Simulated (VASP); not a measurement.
Wanted: the native input for a VASP 6.6.1 run.

```yaml
Task: single point
Functional: PBE
Potentials_or_basis: VASP PAW PBE potentials, release 64 (Co, Al)
Cutoff: 600 eV
k_mesh: 15 × 15 × 15
Occupations: fermi-dirac, width 0.05 eV
Spin: no spin polarisation
Dipole_correction: no
Further_INCAR_settings: ALGO = Normal; EDIFF = 1e-06; NBANDS = 13
```

The structure of AlCo (rocksalt type) lies in POSCAR:

```
AlCo
1.0
    0.0000000000      2.2944755942      2.2944755942
    2.2944755942      0.0000000000      2.2944755942
    2.2944755942      2.2944755942      0.0000000000
Co Al
1 1
Direct
    0.0000000000      0.0000000000      0.0000000000
    0.5000000000      0.5000000000      0.5000000000
```

One way to write it, as run:

INCAR

```
SYSTEM = AlCo
PREC = Accurate ; ENCUT = 600
EDIFF = 1E-6 ; ISMEAR = -1
SIGMA = 0.05 ; LREAL = .FALSE.
LASPH = .TRUE. ; NELM = 120
ALGO = Normal ; ISIF = 2
LWAVE = .FALSE. ; LCHARG = .TRUE.
GGA = PE ; LELF = .TRUE.
LVHAR = .TRUE. ; NBANDS = 13
GGA_COMPAT = .FALSE.
```

KPOINTS

```
regular mesh
0
G
  15 15 15
  0 0 0
```

Potentials or basis: VASP PAW PBE potentials, release 64 (Co, Al).

Command:

```bash
$ cat potpaw_PBE.64/Co/POTCAR potpaw_PBE.64/Al/POTCAR > POTCAR
$ mpirun -np 1 vasp_std > vasp.out
```

It gave:

```json
{"Pressure": "20.0 GPa", "Band gap on the k mesh": "zero (bands 6 and 7 overlap by 0.09 eV)"}
```

Caveat: the cell stands under pressure; the run has no spin polarisation.

Wall time 47 s on 1 thread of Intel(R) Xeon(R) Processor (Emerald Rapids), on a shared host, peak memory 0.2 GiB.
